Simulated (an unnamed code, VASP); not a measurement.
Two plane-wave programs on BAs

Contents of POSCAR:

```
BAs
1.0
    3.3657890960      0.0000000000      0.0000000000
   -1.6828945480      2.9148588609      0.0000000000
    0.0000000000      0.0000000000      8.4730955965
B As
2 2
Direct
    0.3333333333      0.6666666667      0.2500000000
    0.6666666667      0.3333333333      0.7500000000
    0.3333333333      0.6666666667      0.7500000000
    0.6666666667      0.3333333333      0.2500000000
```

Contents of INCAR.step1:

```
SYSTEM = BAs
ALGO     = Normal         ! electronic algorithm
EDIFF    = 1E-4           ! SCF threshold, eV
ENCUT    = 600            ! plane-wave cutoff, eV
GGA      = PE             ! functional
ISMEAR   = 0              ! smearing method
LASPH    = .True.         ! aspherical terms in the spheres
LCHARG   = .False.        ! write CHGCAR
LREAL    = .False.        ! projectors in reciprocal space
LWAVE    = .True.         ! write WAVECAR
NELM     = 100            ! most SCF steps
PREC     = Accurate       ! precision mode
SIGMA    = 0.02           ! smearing width, eV
```

INCAR.step2

```
SYSTEM = BAs
ALGO     = Normal         ! electronic algorithm
EDIFF    = 1E-6           ! SCF threshold, eV
EDIFFG   = -0.01          ! ionic threshold
ENCUT    = 600            ! plane-wave cutoff, eV
IBRION   = 2              ! ionic algorithm
ISIF     = 3              ! what is computed and relaxed
ISMEAR   = 0              ! smearing method
ISTART   = 1            
LASPH    = .True.         ! aspherical terms in the spheres
LCHARG   = .False.        ! write CHGCAR
LMIXTAU  = .True.       
LREAL    = .False.        ! projectors in reciprocal space
LWAVE    = .False.        ! write WAVECAR
METAGGA  = R2SCAN         ! meta-GGA
NELM     = 100            ! most SCF steps
NSW      = 80             ! ionic steps
PREC     = Accurate       ! precision mode
SIGMA    = 0.02           ! smearing width, eV
```

The input KPOINTS:

```
k-points
0
Gamma
  12 12 4
  0 0 0
```

Input for the unnamed code:

```yaml
crystal:
  lattice:
    - [3.365789096, 0.0, 0.0]
    - [-1.682894548, 2.9148588609, 0.0]
    - [0.0, 0.0, 8.4730955965]
  atoms:
    - { symbol: B, position: [0.3333333333, 0.6666666667, 0.25] }
    - { symbol: B, position: [0.6666666667, 0.3333333333, 0.75] }
    - { symbol: As, position: [0.3333333333, 0.6666666667, 0.75] }
    - { symbol: As, position: [0.6666666667, 0.3333333333, 0.25] }
basis:
  ecutwfc: 500
kpoints:
  mp_grid: { grid: [12, 12, 4] }
hamiltonian:
  xc: r2scan
scf:
  occupations: { method: gaussian, width: 0.02 }
output:
  forces: true
  stress: true
  eigenvalues: true
relax:
  adjacent_minimum: "off"
  f_tol: 0.01
  max_steps: 60
  cell: { stress_tol: 0.1 }
```

Alike in both runs: task relaxation of cell and atoms; functional r2SCAN; k mesh 12 × 12 × 4; occupations gaussian, width 0.02 eV; no spin polarisation.

|  | VASP | unnamed code |
| --- | --- | --- |
| version | VASP 6.6.1 | unnamed code |
| potentials or method | VASP PAW PBE potentials, release 64 (B, As) | scalar-relativistic, plane waves, PAW |
| plane-wave cutoff (eV) | 600 | 500 |
| valence electrons in the cell | 16 | 36 |

|  | VASP | unnamed code | unnamed code less VASP |
| --- | --- | --- | --- |
| gap on the k mesh at the Fermi level, each at its own relaxed structure (eV) | 0.95 | 0.95 | -0.001 |
| relaxed volume (Å³/atom) | 21.26 | 21.31 | +0.054 |
| relaxed length of the cell vector where the two differ most in proportion (Å) | 8.655 | 8.689 | +0.0343 |

VASP's potentials were made for PBE, not for r2SCAN. VASP's potentials hold 16 valence electrons a cell and the unnamed code's 36, so a difference there can come from the potentials and not from the codes.

Cost of the runs:

- unnamed code: 110 s of wall time on 1 thread of an Intel Xeon at 2.5 GHz (Skylake/Cascade Lake), started by `dft run input.yaml --threads 1 --pin off --max-ram 2560MiB --backend cpu --events-out ev --progress --plain --runs-dir out`.

Each run was timed once on a shared host, so it is rough. The unnamed code's time covers its whole relaxation, of 4 steps. The unnamed code was a development build. These times show the scale of the cost.
